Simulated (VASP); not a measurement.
**AlP: elastic constants with r2SCAN**

AlP:

```
CELL_PARAMETERS angstrom
0.00000 2.67841 2.67841
2.67841 0.00000 2.67841
2.67841 2.67841 0.00000
ATOMIC_POSITIONS crystal
Al 0.00000 0.00000 0.00000
P 0.75000 0.75000 0.75000
```

| Quantity | Value |
| --- | --- |
| Program | VASP 6.6.1 |
| Task | elastic constants |
| Functional | r2SCAN |
| Potentials or basis | VASP PAW PBE potentials, release 64 (Al, P) |
| Cutoff | 550 eV |
| k mesh | 8 × 8 × 8 |
| Occupations | gaussian, width 0.01 eV |
| Spin | no spin polarisation |
| Dipole correction | no |
| Ions in elastic constants | relaxed |
| Further INCAR settings | ALGO = Normal; EDIFF = 1e-08; IBRION = 6; POTIM = 0.015; NSW = 1; ISIF = 3 |

* Elastic constants C11, C12, C44: 162, 95, 70 GPa
* Voigt bulk modulus: 117 GPa
* Highest phonon frequency at Γ, LO-TO splitting left out: 475 cm⁻¹

Phonon frequencies in cm⁻¹ (negative: imaginary):
```csv
q point,frequencies
"(0.000, 0.000, 0.000)",-1 -1 -1 475 475 475
```

Elastic tensor in Voigt notation (GPa, in the Cartesian axes of the cell as first typed):
```
162  95  95   0   0   0
 95 162  95   0   0   0
 95  95 162   0   0   0
  0   0   0  70   0   0
  0   0   0   0  70   0
  0   0   0   0   0  70
```

Clamped-ion elastic tensor (GPa):
```
162  95  95   0   0   0
 95 162  95   0   0   0
 95  95 162   0   0   0
  0   0   0 112   0   0
  0   0   0   0 112   0
  0   0   0   0   0 112
```

Wall time 25 min on 1 thread of AMD EPYC 9R45 96-Core Processor (Zen 5) (shared host), peak memory 0.23 GiB.

Note on the elastic constants: the cell is under a pressure of 6.6 GPa, the mean of the first three numbers on OUTCAR's first "in kB" line. VASP's IBRION = 6 tables leave the pressure out of the nine constants of the upper-left block (C11, C12, …, C33). This is a convention, and it matters only for a stressed cell: the moduli and the test of stability need the slopes of stress against strain, which include it. So 6.6 GPa was added to those nine, and the others, such as C44, are unchanged. That makes C11 162 GPa in place of 155, and the Voigt bulk modulus 117 GPa in place of 110.

Caveat: the cell is under stress, which shifts elastic constants; the PAW data sets were made with another functional, which shifts forces and pressure a little.
